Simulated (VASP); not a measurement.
# Sn (I4_1/amd) in VASP: notebook

Runs on Sn. Level: r2SCAN. Tasks: single point.

Everything below comes from runs of VASP 6.6.1. Logs are shortened: lines on timing, memory, paths and dates and some standing lists are left out, and cuts for length are marked.

**1. The cell of the first run**

It takes space group I4_1/amd (No. 141, tetragonal). Conventional cell: a = 4.590 Å, b = 4.590 Å, c = 5.761 Å, α = 90.00°, β = 90.00°, γ = 90.00°. Within 3.6 Å of Sn (site symmetry -4m2) lie 4 Sn at 2.71 Å.

**2. Single point, r2SCAN (strain -0.1125 x Voigt [0, 0, 1, 0, 0, 0])**

The input, POSCAR:

```
Sn
1.0
    0.0000000000      3.2456000000      2.8804700000
    3.2456000000      0.0000000000      2.8804700000
    3.2456000000      3.2456000000      0.0000000000
Sn
2
Direct
    0.5000000000      0.5000000000      0.5000000000
    0.7500000000      0.7500000000      0.7500000000
```

The input, INCAR.step1:

```
SYSTEM = Sn
PREC     = Accurate       ! precision mode
ENCUT    = 520            ! plane-wave cutoff, eV
ISMEAR   = 0              ! smearing method
SIGMA    = 0.15           ! smearing width, eV
LREAL    = .False.        ! projectors in reciprocal space
LASPH    = .True.         ! aspherical terms in the spheres
NELM     = 60             ! most SCF steps
NBANDS   = 21             ! bands
GGA      = PE             ! functional
ALGO     = Normal         ! electronic algorithm
EDIFF    = 1E-4           ! SCF threshold, eV
LWAVE    = .True.         ! write WAVECAR
LCHARG   = .False.        ! write CHGCAR
```

The input, INCAR.step2:

```
SYSTEM = Sn
PREC     = Accurate       ! precision mode
ENCUT    = 520            ! plane-wave cutoff, eV
EDIFF    = 1E-7           ! SCF threshold, eV
ISMEAR   = 0              ! smearing method
SIGMA    = 0.15           ! smearing width, eV
LREAL    = .False.        ! projectors in reciprocal space
LASPH    = .True.         ! aspherical terms in the spheres
NELM     = 60             ! most SCF steps
ALGO     = Normal         ! electronic algorithm
ISIF     = 2              ! what is computed and relaxed
LWAVE    = .False.        ! write WAVECAR
LCHARG   = .True.         ! write CHGCAR
METAGGA  = R2SCAN         ! meta-GGA
LMIXTAU  = .True.       
LELF     = .True.         ! ELF
LVHAR    = .True.       
NBANDS   = 21             ! bands
ISTART   = 1
```

The input, KPOINTS:

```
Automatic mesh
0
Gamma
  12 12 12
  0 0 0
```

Potentials or basis: VASP PAW PBE potentials, release 64 (Sn_d).

Command:

```sh
cat potpaw_PBE.64/Sn_d/POTCAR > POTCAR
cp INCAR.step1 INCAR
mpirun -np 1 vasp_std > vasp.out
cp INCAR.step2 INCAR
mpirun -np 1 vasp_std > vasp.out
```

OUTCAR:

```text
SYSTEM = Sn
   PREC = Accurate
   ENCUT = 520
   EDIFF = 1E-7
   ISMEAR = 0
   LREAL = .False.
   LASPH = .True.
   NELM = 60
   ISIF = 2
   METAGGA = R2SCAN
   ISTART = 1

 ion  position               nearest neighbor table
   1  0.500  0.500  0.500-   2 2.71   2 2.71   2 2.71   2 2.71
   2  0.750  0.750  0.750-   1 2.71   1 2.71   1 2.71   1 2.71

  LATTYP: Found a body centered tetragonal cell.
 ALAT       =     4.5899715380
 C/A-ratio  =     1.2551145366

  Lattice vectors:

 A1 = (   0.0000000000,  -3.2456000000,  -2.8804700000)
 A2 = (   0.0000000000,   3.2456000000,  -2.8804700000)
 A3 = (   3.2456000000,   0.0000000000,   2.8804700000)

Analysis of symmetry for initial positions (statically):
=====================================================================
 Subroutine PRICEL returns:
 Original cell was already a primitive cell.

 Routine SETGRP: Setting up the symmetry group for a
 body centered tetragonal supercell.

 Subroutine GETGRP returns: Found 16 space group operations
 (whereof  8 operations were pure point group operations)
 out of a pool of 16 trial point group operations.

The static configuration has the point symmetry D_2d.
 The point group associated with its full space group is D_4h.

Analysis of symmetry for dynamics (positions and initial velocities):
=====================================================================
 Subroutine PRICEL returns:
 Original cell was already a primitive cell.

 Routine SETGRP: Setting up the symmetry group for a
 body centered tetragonal supercell.

 Subroutine GETGRP returns: Found 16 space group operations
 (whereof  8 operations were pure point group operations)
 out of a pool of 16 trial point group operations.

The dynamic configuration has the point symmetry D_2d.
 The point group associated with its full space group is D_4h.

 Subroutine INISYM returns: Found 16 space group operations
 (whereof  8 operations are pure point group operations),
 and found     1 'primitive' translations

----------------------------------------------------------------------------------------

                                     Primitive cell

  volume of cell :      60.6853

  direct lattice vectors                    reciprocal lattice vectors
     0.000000000  3.245600000  2.880470000    -0.154054720  0.154054720  0.173582783
     3.245600000  0.000000000  2.880470000     0.154054720 -0.154054720  0.173582783
     3.245600000  3.245600000  0.000000000     0.154054720  0.154054720 -0.173582783

  length of vectors
     4.339473099  4.339473099  4.589971538     0.278561836  0.278561836  0.278561836

  position of ions in fractional coordinates (direct lattice)
     0.500000000  0.500000000  0.500000000
     0.750000000  0.750000000  0.750000000

  ion indices of the primitive-cell ions
   primitive index   ion index
                 1           1
                 2           2

----------------------------------------------------------------------------------------

 KPOINTS: Automatic mesh

Automatic generation of k-mesh.
 Grid dimensions read from file:
 generate k-points for:   12   12   12

 Generating k-lattice:

  Cartesian coordinates                     Fractional coordinates (reciprocal lattice)
    -0.012837893  0.012837893  0.014465232     0.083333333  0.000000000  0.000000000
     0.012837893 -0.012837893  0.014465232     0.000000000  0.083333333  0.000000000
     0.012837893  0.012837893 -0.014465232     0.000000000  0.000000000  0.083333333

  Length of vectors
     0.023213486  0.023213486  0.023213486

  Shift w.r.t. Gamma in fractional coordinates (k-lattice)
     0.000000000  0.000000000  0.000000000

 Subroutine IBZKPT returns following result:
 ===========================================

 Found    163 irreducible k-points:

 Following reciprocal coordinates:
            Coordinates               Weight
  0.000000  0.000000  0.000000      1.000000
  0.083333 -0.000000  0.000000      8.000000
  0.166667  0.000000  0.000000      8.000000
  0.250000 -0.000000  0.000000      8.000000
  0.333333 -0.000000  0.000000      8.000000
  0.416667 -0.000000  0.000000      8.000000
[... 16 lines left out ...]
  0.500000  0.166667  0.000000      8.000000
 -0.416667  0.166667  0.000000      8.000000
 [... further k-points ...]
   k-points           NKPTS =    163   k-points in BZ     NKDIM =    163   number of bands    NBANDS=     21
   number of dos      NEDOS =    301   number of ions     NIONS =      2
   total plane-waves  NPLWV =  36864
   dimension x,y,z NGX =    32 NGY =   32 NGZ =   36
   dimension x,y,z NGXF=    64 NGYF=   64 NGZF=   72
   ions per type =               2
   NGX,Y,Z   is equivalent  to a cutoff of  12.26, 12.26, 13.04 a.u.
   NGXF,Y,Z  is equivalent  to a cutoff of  24.52, 24.52, 26.08 a.u.
 SYSTEM =  Sn
   PREC   = accura    normal or accurate (medium, high low for compatibility)
   ISTART =      1    job   : 0-new  1-cont  2-samecut
   ICHARG =      0    charge: 1-file 2-atom 10-const
   ISPIN  =      1    spin polarized calculation?
   LNONCOLLINEAR =      F non collinear calculations
   LSORBIT =      F    spin-orbit coupling
   LASPH  =      T    aspherical Exc in radial PAW
   ENCUT  =  520.0 eV  38.22 Ry    6.18 a.u.   8.07  8.07  8.53*2*pi/ulx,y,z
   NELM   =     60;   NELMIN=  2; NELMDL=  0     # of ELM steps
   EDIFF  = 0.1E-06   stopping-criterion for ELM
   LREAL  =      F    real-space projection
   EDIFFG = 0.1E-05   stopping-criterion for IOM
   NSW    =      0    number of steps for IOM
   IBRION =     -1    ionic relax: 0-MD 1-quasi-New 2-CG
   NFREE  =      0    steps in history (QN), initial steepest desc. (CG)
   ISIF   =      2    stress and relaxation
   ISYM   =      2    0-nonsym 1-usesym 2-fastsym
   POTIM  = 0.5000    time-step for ionic-motion
   TEBEG  =    0.0;   TEEND  =   0.0 temperature during run
   PSTRESS=    0.0 pullay stress
   NELECT =      28.0000    total number of electrons
   NUPDOWN=      -1.0000    fix difference up-down
   EMIN   =  10.00;   EMAX   =-10.00  energy-range for DOS
   EFERMI =   0.00;   METHOD = LEGACY
   ISMEAR =     0;   SIGMA  =   0.15  broadening in eV -4-tet -1-fermi 0-gaus
   EFERMI_NEDOS =   21; number of points for ismear=-14 and -15
   IALGO  =     38    algorithm
   IMIX   =      4    mixing-type and parameters
     AMIX     =   0.40;   BMIX     =  1.00
     AMIX_MAG =   1.60;   BMIX_MAG =  1.00
  volume/ion in A,a.u.               =      30.34       204.76
  Fermi-wavevector in a.u.,A,eV,Ry     =   1.265027  2.390554 21.773306  1.600293
  Thomas-Fermi vector in A             =   2.398301
   LORBIT       =      0    0 simple, 1 ext, 2 COOP (PROOUT), +10 PAW based schemes
   METAGGA = R2SCAN    functional components
   LHFCALC =     F    Hartree Fock is set to
   AEXX    =    0.0000 exact exchange contribution
   IVDW    =     0    specifies the selected vdW correction
   LEPSILON=     F    determine dielectric tensor
   LRPA    =     F    only Hartree local field effects (RPA)
 non-spin polarized calculation
 Gauss-broadening in eV      SIGMA  =   0.15
  energy-cutoff  :      520.00
  volume of cell :       60.69
 maximum number of plane-waves:      1656
   NGX = 17   NGY = 17   NGZ = 17

 number of electron      28.0000006 magnetization

 Free energy of the ion-electron system (eV)
  ---------------------------------------------------
  ext. energy  EPLUGINS =         0.00000000
  ---------------------------------------------------
  free energy    TOTEN  =       -49.18350514 eV

  energy without entropy =      -49.18181759  energy(sigma->0) =      -49.18266136

 E-fermi :   7.0229     XC(G=0): -10.1837

 val. band max:        6.9316028737   @ k =  -0.0833   0.0000   0.0833
 cond. band min:       7.0653902700   @ k =   0.0833  -0.0000   0.0000
 fundamental gap:      0.1337873964
 Fermi energy:         7.0229275654

 k-point     1 :       0.0000    0.0000    0.0000
  band No.  band energies     occupation
      1     -15.8077      2.00000
      2     -15.7248      2.00000
      3     -15.7248      2.00000
      4     -15.6916      2.00000
      5     -15.6452      2.00000
      6     -15.2746      2.00000
[... 13 lines left out ...]
     20      14.4697      0.00000
     21      15.0965      0.00000

 k-point     2 :       0.0833   -0.0000    0.0000
  band No.  band energies     occupation
      1     -15.8093      2.00000
      2     -15.7362      2.00000
      3     -15.7314      2.00000
      4     -15.6754      2.00000
      5     -15.6335      2.00000
      6     -15.2888      2.00000
[... 13 lines left out ...]
     20      14.0309      0.00000
     21      14.5884      0.00000

 k-point     3 :       0.1667    0.0000    0.0000
  band No.  band energies     occupation
      1     -15.8148      2.00000
      2     -15.7503      2.00000
      3     -15.7398      2.00000
      4     -15.6485      2.00000
      5     -15.6097      2.00000
      6     -15.3131      2.00000
[... 13 lines left out ...]
     20      13.8045      0.00000
     21      14.5523      0.00000

 k-point     4 :       0.2500   -0.0000    0.0000
  band No.  band energies     occupation
      1     -15.8238      2.00000
      2     -15.7588      2.00000
      3     -15.7413      2.00000
      4     -15.6236      2.00000
      5     -15.5870      2.00000
      6     -15.3352      2.00000
[... 13 lines left out ...]
     20      14.1579      0.00000
     21      14.9868      0.00000

 k-point     5 :       0.3333   -0.0000    0.0000
  band No.  band energies     occupation
      1     -15.8327      2.00000
      2     -15.7620      2.00000
      3     -15.7378      2.00000
      4     -15.6056      2.00000
      5     -15.5710      2.00000
      6     -15.3515      2.00000
[... 13 lines left out ...]
     20      15.0510      0.00000
     21      15.2041      0.00000
[... 382 lines left out ...]
     20      15.5537      0.00000
     21      15.9296      0.00000

 k-point    22 :       0.4167    0.1667    0.0000
  band No.  band energies     occupation
      1     -15.8277      2.00000
      2     -15.7600      2.00000
      3     -15.6930      2.00000
      4     -15.5839      2.00000
      5     -15.5520      2.00000
      6     -15.3578      2.00000
[... 13 lines left out ...]
     20      16.9574      0.00000
     21      17.0469      0.00000

 k-point    23 :       0.5000    0.1667    0.0000
  band No.  band energies     occupation
      1     -15.8460      2.00000
      2     -15.7669      2.00000
      3     -15.6802      2.00000
      4     -15.5634      2.00000
      5     -15.5510      2.00000
      6     -15.3604      2.00000
[... 13 lines left out ...]
     20      17.0607      0.00000
     21      17.1360      0.00000

 k-point    24 :      -0.4167    0.1667    0.0000
  band No.  band energies     occupation
      1     -15.8574      2.00000
      2     -15.7737      2.00000
      3     -15.6828      2.00000
      4     -15.5549      2.00000
      5     -15.5489      2.00000
      6     -15.3720      2.00000
[... 13 lines left out ...]
     20      15.6550      0.00000
     21      16.4676      0.00000

 [... further k-points ...]
[... 5 lines left out ...]
  --------------------------------------------------------------------------------------
  -------------------------------------------------------------------------------------
  Total        3.1252415      3.1252415      4.1562452      0.0000000      0.0000000     -0.0000000
  in kB       82.5108044     82.5108044    109.7307636      0.0000000      0.0000000     -0.0000000
  external PRESSURE =      91.5841241 kB  Pullay stress =       0.0000000 kB

 VOLUME and BASIS-vectors are now :
 -----------------------------------------------------------------------------
  energy-cutoff  :      520.00
  volume of cell :       60.69
      direct lattice vectors                 reciprocal lattice vectors
     0.000000000  3.245600000  2.880470000    -0.154054720  0.154054720  0.173582783
     3.245600000  0.000000000  2.880470000     0.154054720 -0.154054720  0.173582783
     3.245600000  3.245600000  0.000000000     0.154054720  0.154054720 -0.173582783

 POSITION                                       TOTAL-FORCE (eV/Angst)
 -----------------------------------------------------------------------------------
      3.24560      3.24560      2.88047        -0.000000     -0.000000     -0.000000
      4.86840      4.86840      4.32071         0.000000      0.000000      0.000000
 -----------------------------------------------------------------------------------
    total drift:                                0.000000     -0.000000      0.000000

  FREE ENERGIE OF THE ION-ELECTRON SYSTEM (eV)
  ---------------------------------------------------
  free  energy   TOTEN  =       -49.1835051387 eV

  energy  without entropy=      -49.1818175869  energy(sigma->0) =      -49.18266136
```

It took 21 min on 1 thread of Oxide Virtual Turin-like, shared host; peak memory 0.27 GiB.

Results:

- Free energy: -49.1835 eV
- Pressure: 9.2 GPa
- Band gap on the k mesh: zero (bands 14 and 15 overlap by 0.53 eV)

Caveat: the cell differs from its parent crystal (strain -0.1125 x Voigt [0, 0, 1, 0, 0, 0]); the cell stands under pressure; the PAW data sets were made with another functional, which shifts forces and pressure a little; spin-orbit coupling is left out, which moves the levels of the heavy elements.

**3. Single point, r2SCAN (strain -0.0750 x Voigt [0, 0, 1, 0, 0, 0])**

The input, POSCAR:

```
Sn
1.0
    0.0000000000      3.2456000000      3.0021800000
    3.2456000000      0.0000000000      3.0021800000
    3.2456000000      3.2456000000      0.0000000000
Sn
2
Direct
    0.5000000000      0.5000000000      0.5000000000
    0.7500000000      0.7500000000      0.7500000000
```

The input, INCAR.step1:

```
SYSTEM = Sn
  PREC = Accurate
  ENCUT = 520
  ISMEAR = 0
  SIGMA = 0.15
  LREAL = .FALSE.
  LASPH = .TRUE.
  NELM = 60
  NBANDS = 21
  GGA = PE
  ALGO = Normal
  EDIFF = 1E-4
  LWAVE = .TRUE.
  LCHARG = .FALSE.
```

The input, INCAR.step2:

```
SYSTEM = Sn
  PREC = Accurate
  ENCUT = 520
  EDIFF = 1E-6
  ISMEAR = 0
  SIGMA = 0.15
  LREAL = .FALSE.
  LASPH = .TRUE.
  NELM = 60
  ALGO = Normal
  ISIF = 2
  LWAVE = .FALSE.
  LCHARG = .FALSE.
  METAGGA = R2SCAN
  LMIXTAU = .TRUE.
  NBANDS = 21
  ISTART = 1
```

The input, KPOINTS:

```
regular mesh
0
G
  12 12 12
  0 0 0
```

Potentials or basis: VASP PAW PBE potentials, release 64 (Sn_d).

Command:

```sh
cat potpaw_PBE.64/Sn_d/POTCAR > POTCAR
cp INCAR.step1 INCAR
mpirun -np 1 vasp_std > vasp.out
cp INCAR.step2 INCAR
mpirun -np 1 vasp_std > vasp.out
```

OUTCAR:

```text
SYSTEM = Sn
   PREC = Accurate
   ENCUT = 520
   EDIFF = 1E-6
   ISMEAR = 0
   LREAL = .FALSE.
   LASPH = .TRUE.
   NELM = 60
   ISIF = 2
   METAGGA = R2SCAN
   ISTART = 1

 ion  position               nearest neighbor table
   1  0.500  0.500  0.500-   2 2.74   2 2.74   2 2.74   2 2.74
   2  0.750  0.750  0.750-   1 2.74   1 2.74   1 2.74   1 2.74

  LATTYP: Found a body centered tetragonal cell.
 ALAT       =     4.5899715380
 C/A-ratio  =     1.3081475452

  Lattice vectors:

 A1 = (   0.0000000000,  -3.2456000000,  -3.0021800000)
 A2 = (   0.0000000000,   3.2456000000,  -3.0021800000)
[... 191 lines left out ...]
      4     -16.0693      2.00000
      5     -16.0452      2.00000
      6     -15.6859      2.00000
[... 565 lines left out ...]
     20      14.9581      0.00000
     21      15.5391      0.00000

 [... further k-points ...]
[... 5 lines left out ...]
  --------------------------------------------------------------------------------------
  -------------------------------------------------------------------------------------
  Total        2.1475190      2.1475190      3.0494745      0.0000000      0.0000000     -0.0000000
  in kB       54.3989960     54.3989960     77.2465114      0.0000000      0.0000000     -0.0000000
  external PRESSURE =      62.0148345 kB  Pullay stress =       0.0000000 kB

 VOLUME and BASIS-vectors are now :
 -----------------------------------------------------------------------------
  energy-cutoff  :      520.00
  volume of cell :       63.25
      direct lattice vectors                 reciprocal lattice vectors
     0.000000000  3.245600000  3.002180000    -0.154054720  0.154054720  0.166545643
     3.245600000  0.000000000  3.002180000     0.154054720 -0.154054720  0.166545643
     3.245600000  3.245600000  0.000000000     0.154054720  0.154054720 -0.166545643

 POSITION                                       TOTAL-FORCE (eV/Angst)
 -----------------------------------------------------------------------------------
      3.24560      3.24560      3.00218         0.000000      0.000000      0.000000
      4.86840      4.86840      4.50327        -0.000000     -0.000000     -0.000000
 -----------------------------------------------------------------------------------
    total drift:                                0.000000      0.000000      0.000000

  FREE ENERGIE OF THE ION-ELECTRON SYSTEM (eV)
  ---------------------------------------------------
  free  energy   TOTEN  =       -49.3344633503 eV

  energy  without entropy=      -49.3336723590  energy(sigma->0) =      -49.33406785
```

OUTCAR.step1:

```text
SYSTEM = Sn
   PREC = Accurate
   ENCUT = 520
   ISMEAR = 0
   LREAL = .FALSE.
   LASPH = .TRUE.
[... 801 lines left out ...]
      3.24560      3.24560      3.00218        -0.000000     -0.000000      0.000000
      4.86840      4.86840      4.50327         0.000000      0.000000      0.000000
 -----------------------------------------------------------------------------------
    total drift:                                0.000000      0.000000      0.000000

  FREE ENERGIE OF THE ION-ELECTRON SYSTEM (eV)
  ---------------------------------------------------
  free  energy   TOTEN  =        -7.4519895369 eV

  energy  without entropy=       -7.4503463868  energy(sigma->0) =       -7.45116796
```

OSZICAR.step1:

```text
N       E                     dE             d eps       ncg     rms          rms(c)
DAV:   1     0.231037300841E+03    0.23104E+03   -0.14907E+04  6924   0.200E+03
DAV:   2     0.175305871498E+02   -0.21351E+03   -0.20887E+03  6876   0.454E+02
DAV:   3    -0.674335970278E+01   -0.24274E+02   -0.24139E+02  7951   0.141E+02
DAV:   4    -0.750804937761E+01   -0.76469E+00   -0.76437E+00  7921   0.282E+01
DAV:   5    -0.753380133783E+01   -0.25752E-01   -0.25751E-01  9768   0.502E+00    0.360E+00
DAV:   6    -0.747679217549E+01    0.57009E-01   -0.31884E-02  9375   0.207E+00    0.210E+00
DAV:   7    -0.744974611845E+01    0.27046E-01   -0.52687E-02  7520   0.233E+00    0.166E-01
DAV:   8    -0.745167622279E+01   -0.19301E-02   -0.65511E-03  7891   0.888E-01    0.513E-02
DAV:   9    -0.745196986100E+01   -0.29364E-03   -0.38492E-04  6427   0.157E-01    0.131E-02
DAV:  10    -0.745198953688E+01   -0.19676E-04   -0.43012E-05  6135   0.565E-02
   1 F= -.74519895E+01 E0= -.74511680E+01  d E =-.164315E-02
```

It took 20 min on 1 thread of Oxide Virtual Turin-like, shared host; peak memory 0.29 GiB.

What came out:

```
Free energy : -49.3345 eV
Pressure    : 6.2 GPa
```

Caveat: the cell differs from its parent crystal (strain -0.0750 x Voigt [0, 0, 1, 0, 0, 0]); the cell stands under pressure; the PAW data sets were made with another functional, which shifts forces and pressure a little; spin-orbit coupling is left out, which moves the levels of the heavy elements.

The gap in the log of VASP goes by the Fermi energy; the results here count the filled bands.